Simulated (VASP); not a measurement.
Set up this calculation in VASP 6.6.1, as the native input.

* Task: single point
* Functional: r2SCAN
* Potentials or basis: VASP PAW PBE potentials, release 64 (Sn_d, S)
* Cutoff: 550 eV
* k mesh: 12 × 12 × 4
* Occupations: gaussian, width 0.01 eV
* Spin: non-collinear spin, zero start, spin-orbit coupling
* Starting moments: [[0.0, 0.0, 0.0], [0.0, 0.0, 0.0], [0.0, 0.0, 0.0]] μB
* Dipole correction: no
* Further INCAR settings: ALGO = Normal; EDIFF = 1e-06; NBANDS = 39

SnS2:

```
CELL_PARAMETERS angstrom
3.51432 0.00000 0.00000
-1.75716 3.04349 0.00000
0.00000 0.00000 5.72331
ATOMIC_POSITIONS crystal
Sn 0.00000 0.00000 0.00000
S 0.33333 0.66667 0.26226
S 0.66667 0.33333 0.73774
```

This cell differs from its parent crystal: strain -4.0%.

One way to write it, as run:

POSCAR

```
SnS2
1.0
    3.5143246143      0.0000000000      0.0000000000
   -1.7571623071      3.0434943931      0.0000000000
    0.0000000000      0.0000000000      5.7233096226
Sn S
1 2
Direct
    0.0000000000      0.0000000000      0.0000000000
    0.3333333333      0.6666666667      0.2622597457
    0.6666666667      0.3333333333      0.7377402543
```

INCAR.step1

```
  PREC = Accurate
  ENCUT = 550
  ISMEAR = 0
  SIGMA = 0.01
  LREAL = False
  LASPH = True
  NELM = 200
  MAGMOM = 0 0 0 0 0 0 0 0 0
  LSORBIT = True
  GGA_COMPAT = False
  NBANDS = 39
  GGA = PE
  ALGO = Normal
  EDIFF = 1E-5
  LWAVE = True
  LCHARG = False
```

INCAR.step2

```
  PREC = Accurate
  ENCUT = 550
  EDIFF = 1E-6
  ISMEAR = 0
  SIGMA = 0.01
  LREAL = False
  LASPH = True
  NELM = 200
  ALGO = Normal
  ISIF = 2
  LWAVE = False
  LCHARG = False
  MAGMOM = 0 0 0 0 0 0 0 0 0
  LORBIT = 11
  LSORBIT = True
  GGA_COMPAT = False
  LORBMOM = True
  METAGGA = R2SCAN
  LMIXTAU = True
  NBANDS = 39
  ISTART = 1
```

KPOINTS

```
regular mesh
0
Gamma
  12 12 4
```

Potentials or basis: VASP PAW PBE potentials, release 64 (Sn_d, S).

The run is started by

```sh
$ cat potpaw_PBE.64/Sn_d/POTCAR potpaw_PBE.64/S/POTCAR > POTCAR
$ cp INCAR.step1 INCAR
$ mpirun -np 1 vasp_ncl > vasp.out
$ cp INCAR.step2 INCAR
$ mpirun -np 1 vasp_ncl > vasp.out
```

Results of the run:

```
Pressure                                              : 8.5 GPa
Largest force                                         : 0.048 eV/Å
Net moment                                            : 0.00 μB per cell
Valence electrons inside the program's atomic spheres : Sn 12.32; S 3.75
```

Caveat: the cell differs from its parent crystal (strain -4.0%); the stress differs along the axes, from 5 to 10 GPa; the PAW data sets were made with another functional, which shifts forces and pressure a little.

Wall time 45 min on 1 thread of Oxide Virtual Turin-like Processor, with other jobs on the host, peak memory 0.53 GiB.
